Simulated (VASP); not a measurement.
# CsH (P6_3/mmc) in VASP: a series of runs

CsH is run at these levels: PBE; tasks: single point.

All numbers are computed with VASP 6.6.1; they aren't measurements. Logs are shortened: lines on timing, memory, paths and dates and some standing lists are left out, and cuts for length are marked.

## (1) The cell of the first run

The structure is hexagonal, space group P6_3/mmc (No. 194). The conventional cell has a = 4.368 Å, b = 4.368 Å, c = 7.849 Å, α = 90.00°, β = 90.00°, γ = 120.00°. Within 4.2 Å of Cs (site symmetry -3m) lie 6 H at 3.20 Å and 2 Cs at 3.92 Å. H (site symmetry -6m2) has 6 Cs at 3.20 Å within 4.2 Å.

## (2) Single point, PBE

The input, INCAR:

```
SYSTEM = CsH
  PREC = Accurate
  ENCUT = 500
  EDIFF = 1E-6
  ISMEAR = 1
  SIGMA = 0.309
  LREAL = .False.
  LASPH = .True.
  NELM = 120
  ALGO = Normal
  ISIF = 2
  LWAVE = .False.
  LCHARG = .False.
  GGA = PE
  NBANDS = 18
  GGA_COMPAT = .False.
```

The input, KPOINTS:

```
regular mesh
0
Gamma
  6 6 2
  0 0 0
```

The input, POSCAR:

```
CsH
1.0
    4.3682284934      0.0000000000      0.0000000000
   -2.1841142467      3.7829968448      0.0000000000
    0.0000000000      0.0000000000      7.8490599894
Cs H
2 2
Direct
    0.0000000000      0.0000000000      0.0000000000
    0.0000000000      0.0000000000      0.5000000000
    0.3333333333      0.6666666667      0.2500000000
    0.6666666667      0.3333333333      0.7500000000
```

Potentials or basis: VASP PAW PBE potentials, release 64 (Cs_sv, H).

Started as:

```
$ cat potpaw_PBE.64/Cs_sv/POTCAR potpaw_PBE.64/H/POTCAR > POTCAR
$ mpirun -np 1 vasp_std > vasp.out
```

OUTCAR:

```text
SYSTEM = CsH
   PREC = Accurate
   ENCUT = 500
   EDIFF = 1E-6
   ISMEAR = 1
   LREAL = .False.
   LASPH = .True.
   NELM = 120
   ISIF = 2
   GGA = PE

 ion  position               nearest neighbor table
   1  0.000  0.000  0.000-
   2  0.000  0.000  0.500-
   3  0.333  0.667  0.250-
   4  0.667  0.333  0.750-

  LATTYP: Found a hexagonal cell.
 ALAT       =     4.3682284934
 C/A-ratio  =     1.7968519736

  Lattice vectors:

 A1 = (   4.3682284934,   0.0000000000,   0.0000000000)
 A2 = (  -2.1841142467,   3.7829968448,   0.0000000000)
 A3 = (   0.0000000000,   0.0000000000,   7.8490599894)

Analysis of symmetry for initial positions (statically):
=====================================================================
 Subroutine PRICEL returns:
 Original cell was already a primitive cell.

 Routine SETGRP: Setting up the symmetry group for a
 hexagonal supercell.

 Subroutine GETGRP returns: Found 24 space group operations
 (whereof 12 operations were pure point group operations)
 out of a pool of 24 trial point group operations.

The static configuration has the point symmetry D_3d.
 The point group associated with its full space group is D_6h.

Analysis of symmetry for dynamics (positions and initial velocities):
=====================================================================
 Subroutine PRICEL returns:
 Original cell was already a primitive cell.

 Routine SETGRP: Setting up the symmetry group for a
 hexagonal supercell.

 Subroutine GETGRP returns: Found 24 space group operations
 (whereof 12 operations were pure point group operations)
 out of a pool of 24 trial point group operations.

The dynamic configuration has the point symmetry D_3d.
 The point group associated with its full space group is D_6h.

 Subroutine INISYM returns: Found 24 space group operations
 (whereof 12 operations are pure point group operations),
 and found     1 'primitive' translations

----------------------------------------------------------------------------------------

                                     Primitive cell

  volume of cell :     129.7057

  direct lattice vectors                    reciprocal lattice vectors
     4.368228493  0.000000000  0.000000000     0.228925754  0.132170345  0.000000000
    -2.184114247  3.782996845  0.000000000     0.000000000  0.264340691  0.000000000
     0.000000000  0.000000000  7.849059989     0.000000000  0.000000000  0.127403791

  length of vectors
     4.368228493  4.368228493  7.849059989     0.264340691  0.264340691  0.127403791

  position of ions in fractional coordinates (direct lattice)
     0.000000000  0.000000000  0.000000000
     0.000000000  0.000000000  0.500000000
     0.333333333  0.666666667  0.250000000
     0.666666667  0.333333333  0.750000000

  ion indices of the primitive-cell ions
   primitive index   ion index
                 1           1
                 2           2
                 3           3
                 4           4

----------------------------------------------------------------------------------------

 KPOINTS: regular mesh

Automatic generation of k-mesh.
 Grid dimensions read from file:
 generate k-points for:    6    6    2

 Generating k-lattice:

  Cartesian coordinates                     Fractional coordinates (reciprocal lattice)
     0.038154292  0.022028391  0.000000000     0.166666667  0.000000000  0.000000000
     0.000000000  0.044056782  0.000000000     0.000000000  0.166666667  0.000000000
     0.000000000  0.000000000  0.063701896     0.000000000  0.000000000  0.500000000

  Length of vectors
     0.044056782  0.044056782  0.063701896

  Shift w.r.t. Gamma in fractional coordinates (k-lattice)
     0.000000000  0.000000000  0.000000000

 Subroutine IBZKPT returns following result:
 ===========================================

 Found     14 irreducible k-points:

 Following reciprocal coordinates:
            Coordinates               Weight
  0.000000  0.000000  0.000000      1.000000
  0.166667 -0.000000  0.000000      6.000000
  0.333333  0.000000  0.000000      6.000000
  0.500000 -0.000000  0.000000      3.000000
  0.166667  0.166667  0.000000      6.000000
  0.333333  0.166667  0.000000     12.000000
  0.333333  0.333333  0.000000      2.000000
  0.000000  0.000000  0.500000      1.000000
  0.166667 -0.000000  0.500000      6.000000
  0.333333  0.000000  0.500000      6.000000
  0.500000 -0.000000  0.500000      3.000000
  0.166667  0.166667  0.500000      6.000000
  0.333333  0.166667  0.500000     12.000000
  0.333333  0.333333  0.500000      2.000000
   k-points           NKPTS =     14   k-points in BZ     NKDIM =     14   number of bands    NBANDS=     18
   number of dos      NEDOS =    301   number of ions     NIONS =      4
   total plane-waves  NPLWV =  61440
   dimension x,y,z NGX =    32 NGY =   32 NGZ =   60
   dimension x,y,z NGXF=    64 NGYF=   64 NGZF=  120
   ions per type =               2   2
   NGX,Y,Z   is equivalent  to a cutoff of  12.18, 12.18, 12.71 a.u.
   NGXF,Y,Z  is equivalent  to a cutoff of  24.36, 24.36, 25.42 a.u.
 SYSTEM =  CsH
   PREC   = accura    normal or accurate (medium, high low for compatibility)
   ISTART =      0    job   : 0-new  1-cont  2-samecut
   ICHARG =      2    charge: 1-file 2-atom 10-const
   ISPIN  =      1    spin polarized calculation?
   LNONCOLLINEAR =      F non collinear calculations
   LSORBIT =      F    spin-orbit coupling
   LASPH  =      T    aspherical Exc in radial PAW
   ENCUT  =  500.0 eV  36.75 Ry    6.06 a.u.   7.96  7.96 14.31*2*pi/ulx,y,z
   NELM   =    120;   NELMIN=  2; NELMDL= -5     # of ELM steps
   EDIFF  = 0.1E-05   stopping-criterion for ELM
   LREAL  =      F    real-space projection
   EDIFFG = 0.1E-04   stopping-criterion for IOM
   NSW    =      0    number of steps for IOM
   IBRION =     -1    ionic relax: 0-MD 1-quasi-New 2-CG
   NFREE  =      0    steps in history (QN), initial steepest desc. (CG)
   ISIF   =      2    stress and relaxation
   ISYM   =      2    0-nonsym 1-usesym 2-fastsym
   POTIM  = 0.5000    time-step for ionic-motion
   TEBEG  =    0.0;   TEEND  =   0.0 temperature during run
   PSTRESS=    0.0 pullay stress
   NELECT =      20.0000    total number of electrons
   NUPDOWN=      -1.0000    fix difference up-down
   EMIN   =  10.00;   EMAX   =-10.00  energy-range for DOS
[... 39 lines left out ...]
 fundamental gap:      2.2772106534
 Fermi energy:         0.1578231389

 k-point     1 :       0.0000    0.0000    0.0000
  band No.  band energies     occupation
      1     -21.4716      2.00000
      2     -21.3548      2.00000
      3      -8.9327      2.00000
      4      -7.9361      2.00000
      5      -7.9361      2.00000
      6      -7.8099      2.00000
[... 10 lines left out ...]
     17       6.1492     -0.00000
     18       6.1503     -0.00000

 k-point     2 :       0.1667   -0.0000    0.0000
  band No.  band energies     occupation
      1     -21.4530      2.00000
      2     -21.3377      2.00000
      3      -8.8799      2.00000
      4      -8.1657      2.00000
      5      -7.9990      2.00000
      6      -7.9820      2.00000
[... 10 lines left out ...]
     17       5.8324     -0.00000
     18       6.4339      0.00000

 k-point     3 :       0.3333    0.0000    0.0000
  band No.  band energies     occupation
      1     -21.4156      2.00000
      2     -21.3030      2.00000
      3      -8.7709      2.00000
      4      -8.5727      2.00000
      5      -8.3476      2.00000
      6      -8.0709      2.00000
[... 10 lines left out ...]
     17       6.8881      0.00000
     18       6.9405      0.00000

 k-point     4 :       0.5000   -0.0000    0.0000
  band No.  band energies     occupation
      1     -21.3966      2.00000
      2     -21.2855      2.00000
      3      -8.7658      2.00000
      4      -8.7049      2.00000
      5      -8.5096      2.00000
      6      -8.1141      2.00000
[... 10 lines left out ...]
     17       7.2522      0.00000
     18       7.9017      0.00000

 k-point     5 :       0.1667    0.1667    0.0000
  band No.  band energies     occupation
      1     -21.4250      2.00000
      2     -21.3118      2.00000
      3      -8.7982      2.00000
      4      -8.4371      2.00000
      5      -8.2298      2.00000
      6      -8.0956      2.00000
[... 10 lines left out ...]
     17       6.4913      0.00000
     18       7.1703      0.00000

 k-point     6 :       0.3333    0.1667    0.0000
  band No.  band energies     occupation
      1     -21.3966      2.00000
      2     -21.2855      2.00000
      3      -8.7154      2.00000
      4      -8.6573      2.00000
      5      -8.4249      2.00000
      6      -8.2356      2.00000
[... 10 lines left out ...]
     17       6.7447      0.00000
     18       7.0368      0.00000

 k-point     7 :       0.3333    0.3333    0.0000
  band No.  band energies     occupation
      1     -21.3871      2.00000
      2     -21.2767      2.00000
      3      -8.6841      2.00000
      4      -8.5156      2.00000
      5      -8.5156      2.00000
      6      -8.3054      2.00000
[... 10 lines left out ...]
     17       7.1557      0.00000
     18       7.3649      0.00000

 k-point     8 :       0.0000    0.0000    0.5000
  band No.  band energies     occupation
      1     -21.4139      2.00000
      2     -21.4139      2.00000
      3      -8.3696      2.00000
      4      -8.3696      2.00000
      5      -7.8739      2.00000
      6      -7.8739      2.00000
[... 10 lines left out ...]
     17       6.5125      0.00000
     18       6.5125      0.00000

 k-point     9 :       0.1667   -0.0000    0.5000
  band No.  band energies     occupation
      1     -21.3961      2.00000
      2     -21.3961      2.00000
      3      -8.3340      2.00000
      4      -8.3340      2.00000
      5      -8.0772      2.00000
      6      -8.0772      2.00000
[... 10 lines left out ...]
     17       6.3952      0.00000
     18       6.3952      0.00000

 k-point    10 :       0.3333    0.0000    0.5000
  band No.  band energies     occupation
      1     -21.3600      2.00000
      2     -21.3600      2.00000
      3      -8.4703      2.00000
      4      -8.4703      2.00000
      5      -8.2354      2.00000
      6      -8.2354      2.00000
[... 10 lines left out ...]
     17       6.1991     -0.00000
     18       6.1991     -0.00000

 k-point    11 :       0.5000   -0.0000    0.5000
  band No.  band energies     occupation
      1     -21.3417      2.00000
      2     -21.3417      2.00000
      3      -8.6387      2.00000
      4      -8.6387      2.00000
      5      -8.1978      2.00000
      6      -8.1978      2.00000
[... 10 lines left out ...]
     17       6.5551      0.00000
     18       6.5551      0.00000

 k-point    12 :       0.1667    0.1667    0.5000
  band No.  band energies     occupation
      1     -21.3691      2.00000
      2     -21.3691      2.00000
      3      -8.3568      2.00000
      4      -8.3568      2.00000
      5      -8.2428      2.00000
      6      -8.2428      2.00000
[... 10 lines left out ...]
     17       6.1298     -0.00000
     18       6.1298     -0.00000

 k-point    13 :       0.3333    0.1667    0.5000
  band No.  band energies     occupation
      1     -21.3418      2.00000
      2     -21.3418      2.00000
      3      -8.5476      2.00000
      4      -8.5476      2.00000
      5      -8.1987      2.00000
      6      -8.1987      2.00000
[... 10 lines left out ...]
     17       6.0861     -0.00000
     18       6.0861     -0.00000

 k-point    14 :       0.3333    0.3333    0.5000
  band No.  band energies     occupation
      1     -21.3326      2.00000
      2     -21.3326      2.00000
      3      -8.4290      2.00000
      4      -8.4290      2.00000
      5      -8.3976      2.00000
      6      -8.3976      2.00000
[... 10 lines left out ...]
     17       5.8156     -0.00000
     18       5.8156     -0.00000

------------------------ aborting loop because EDIFF is reached ----------------------------------------

  FORCE on cell =-STRESS in cart. coord.  units (eV):
  Direction    XX          YY          ZZ          XY          YZ          ZX
  --------------------------------------------------------------------------------------
  -------------------------------------------------------------------------------------
  Total        0.2188495      0.2188495      0.1761222      0.0000000     -0.0000000     -0.0000000
  in kB        2.7033183      2.7033183      2.1755337      0.0000000     -0.0000000     -0.0000000
  external PRESSURE =       2.5273901 kB  Pullay stress =       0.0000000 kB

 VOLUME and BASIS-vectors are now :
 -----------------------------------------------------------------------------
  energy-cutoff  :      500.00
  volume of cell :      129.71
      direct lattice vectors                 reciprocal lattice vectors
     4.368228493  0.000000000  0.000000000     0.228925754  0.132170345  0.000000000
    -2.184114247  3.782996845  0.000000000     0.000000000  0.264340691  0.000000000
     0.000000000  0.000000000  7.849059989     0.000000000  0.000000000  0.127403791

 POSITION                                       TOTAL-FORCE (eV/Angst)
 -----------------------------------------------------------------------------------
      0.00000      0.00000      0.00000         0.000000      0.000000     -0.000000
      0.00000      0.00000      3.92453         0.000000      0.000000     -0.000000
     -0.00000      2.52200      1.96226        -0.000000      0.000000     -0.000000
      2.18411      1.26100      5.88679        -0.000000     -0.000000      0.000000
 -----------------------------------------------------------------------------------
    total drift:                                0.000000     -0.000000      0.000000

  FREE ENERGIE OF THE ION-ELECTRON SYSTEM (eV)
  ---------------------------------------------------
  free  energy   TOTEN  =        -8.9708346682 eV

  energy  without entropy=       -8.9861217802  energy(sigma->0) =       -8.97593037
```

Run time: 30 s. Hardware: 1 thread of Intel Xeon 8481C, shared host; peak memory 0.24 GiB.

What came out:

- Free energy: -8.9708 eV
- Pressure: 0.3 GPa
- Band gap on the k mesh: 2.28 eV

Levels at points of the mesh, in eV from the valence-band top:
| k point | band 8 | band 9 | band 10 | band 11 | band 12 | band 13 |
| --- | --- | --- | --- | --- | --- | --- |
| (0.00, 0.00, 0.00) | -7.79 | -1.69 | -0.13 | 2.59 | 3.61 | 4.96 |
| (0.50, 0.00, 0.00) | -7.70 | -1.15 | 0.00 | 2.28 | 3.58 | 3.99 |
| (0.00, 0.00, 0.50) | -7.97 | -0.97 | -0.97 | 3.57 | 3.57 | 5.35 |
| (0.50, 0.00, 0.50) | -8.14 | -0.61 | -0.61 | 2.99 | 2.99 | 5.31 |

Caveat: spin-orbit coupling is left out, which moves the levels of the heavy elements. A k mesh can miss the band edges.

## (3) Single point, PBE

The input, INCAR:

```
SYSTEM = CsH
  ALGO = Normal
  EDIFF = 1E-6
  ENCUT = 500
  GGA = PE
  GGA_COMPAT = .False.
  ISIF = 2
  ISMEAR = 0
  LASPH = .True.
  LCHARG = .True.
  LELF = .True.
  LREAL = .False.
  LVHAR = .True.
  LWAVE = .False.
  NBANDS = 18
  NELM = 120
  PREC = Accurate
  SIGMA = 0.05
```

The input, KPOINTS:

```
k-points
0
Gamma
  6 6 2
  0 0 0
```

POSCAR is that of step 2.

Potentials or basis: VASP PAW PBE potentials, release 64 (Cs_sv, H).

Started as:

```
$ cat potpaw_PBE.64/Cs_sv/POTCAR potpaw_PBE.64/H/POTCAR > POTCAR
$ mpirun -np 1 vasp_std > vasp.out
```

Run time: 26 s. Hardware: 1 thread of Intel Xeon (Emerald Rapids), shared host; peak memory 0.24 GiB.

It converged, with:

| Item | Value |
| --- | --- |
| Free energy | -8.9739 eV |
| Pressure | 0.3 GPa |
| Band gap on the k mesh | 2.27 eV |

Levels at points of the mesh, in eV from the valence-band top:
```tsv
k point	band 6	band 7	band 8	band 9	band 10	band 11	band 12	band 13	band 14	band 15
(0.00, 0.00, 0.00)	-7.91	-7.91	-7.79	-1.69	-0.13	2.58	3.61	4.96	4.96	5.86
(0.50, 0.00, 0.00)	-8.22	-8.07	-7.70	-1.15	0.00	2.27	3.58	3.99	4.97	5.47
(0.00, 0.00, 0.50)	-7.97	-7.97	-7.97	-0.97	-0.97	3.57	3.57	5.34	5.34	5.34
(0.50, 0.00, 0.50)	-8.30	-8.15	-8.15	-0.61	-0.61	2.98	2.98	5.31	5.31	5.98
```

Caveat: spin-orbit coupling is left out, which moves the levels of the heavy elements.

## (4) Single point, PBE

The input, INCAR:

```
SYSTEM = CsH
PREC = Accurate ; ENCUT = 500
EDIFF = 1E-6 ; ISMEAR = 0
SIGMA = 0.01 ; LREAL = .False.
LASPH = .True. ; NELM = 120
ALGO = Normal ; ISIF = 2
LWAVE = .False. ; LCHARG = .False.
GGA = PE ; NBANDS = 18
GGA_COMPAT = .False.
```

The input, KPOINTS:

```
Automatic mesh
0
Gamma
  4 4 4
  0 0 0
```

POSCAR is that of step 3.

Started as:

```
$ cat potpaw_PBE.64/Cs_sv/POTCAR potpaw_PBE.64/H/POTCAR > POTCAR
$ mpirun -np 1 vasp_std > vasp.out
```

It took 27 s on 1 thread of Intel Xeon 8481C, shared host; peak memory 0.24 GiB.

It converged, with:

* Free energy: -8.9730 eV
* Pressure: 0.3 GPa
* Band gap on the k mesh: 2.27 eV

Levels at points of the mesh, in eV from the valence-band top:
```tsv
k point	band 7	band 8	band 9	band 10	band 11	band 12	band 13	band 14
(0.00, 0.00, 0.00)	-7.91	-7.80	-1.69	-0.13	2.58	3.61	4.96	4.96
(0.50, 0.00, 0.00)	-8.07	-7.71	-1.15	0.00	2.27	3.58	3.99	4.97
(0.00, 0.00, 0.50)	-7.98	-7.98	-0.97	-0.97	3.56	3.56	5.34	5.34
(0.50, 0.00, 0.50)	-8.15	-8.15	-0.61	-0.61	2.98	2.98	5.31	5.31
```

Caveat: spin-orbit coupling is left out, which moves the levels of the heavy elements. A k mesh can miss the band edges.

## (5) Single point, PBE

The input, INCAR:

```
SYSTEM = CsH
PREC     = Accurate       ! precision mode
ENCUT    = 500            ! plane-wave cutoff, eV
EDIFF    = 1E-6           ! SCF threshold, eV
ISMEAR   = 0              ! smearing method
SIGMA    = 0.01           ! smearing width, eV
LREAL    = .FALSE.        ! projectors in reciprocal space
LASPH    = .TRUE.         ! aspherical terms in the spheres
NELM     = 120            ! most SCF steps
ALGO     = Normal         ! electronic algorithm
ISIF     = 2              ! what is computed and relaxed
LWAVE    = .FALSE.        ! write WAVECAR
LCHARG   = .FALSE.        ! write CHGCAR
GGA      = PE             ! functional
NBANDS   = 18             ! bands
GGA_COMPAT= .FALSE.
```

The input, KPOINTS:

```
regular mesh
0
G
  5 5 5
  0 0 0
```

POSCAR is that of step 4.

Started as:

```
$ cat potpaw_PBE.64/Cs_sv/POTCAR potpaw_PBE.64/H/POTCAR > POTCAR
$ mpirun -np 1 vasp_std > vasp.out
```

Wall time 17 s (1 thread of Intel Xeon 8481C, shared host); peak memory 0.24 GiB.

Results (log left out):

```
Free energy            : -8.9740 eV
Pressure               : 0.3 GPa
Band gap on the k mesh : 2.65 eV (least direct gap 2.70 eV)
```

Levels at points of the mesh, in eV from the valence-band top:
| k point | band 7 | band 8 | band 9 | band 10 | band 11 | band 12 | band 13 | band 14 |
| --- | --- | --- | --- | --- | --- | --- | --- | --- |
| (0.00, 0.00, 0.00) | -7.78 | -7.66 | -1.56 | 0.00 | 2.71 | 3.74 | 5.09 | 5.09 |

Caveat: spin-orbit coupling is left out, which moves the levels of the heavy elements. A k mesh can miss the band edges.

## (6) Overview

```csv
k mesh,smearing,gap on the mesh (eV),pressure (GPa)
6 × 6 × 2,methfessel-paxton 0.309 eV,2.28,0.3
6 × 6 × 2,gaussian 0.05 eV,2.27,0.3
4 × 4 × 4,gaussian 0.01 eV,2.27,0.3
5 × 5 × 5,gaussian 0.01 eV,2.65,0.3
```

Alike in all rows: task single point; level PBE; potentials or basis VASP PAW PBE potentials, release 64 (Cs_sv, H); no spin polarisation; cell as given; cutoff (eV) 500.

Caveats: spin-orbit coupling is left out, which moves the levels of the heavy elements.

Total energies depend on the potentials used, so only differences within one code and one set of settings carry meaning.
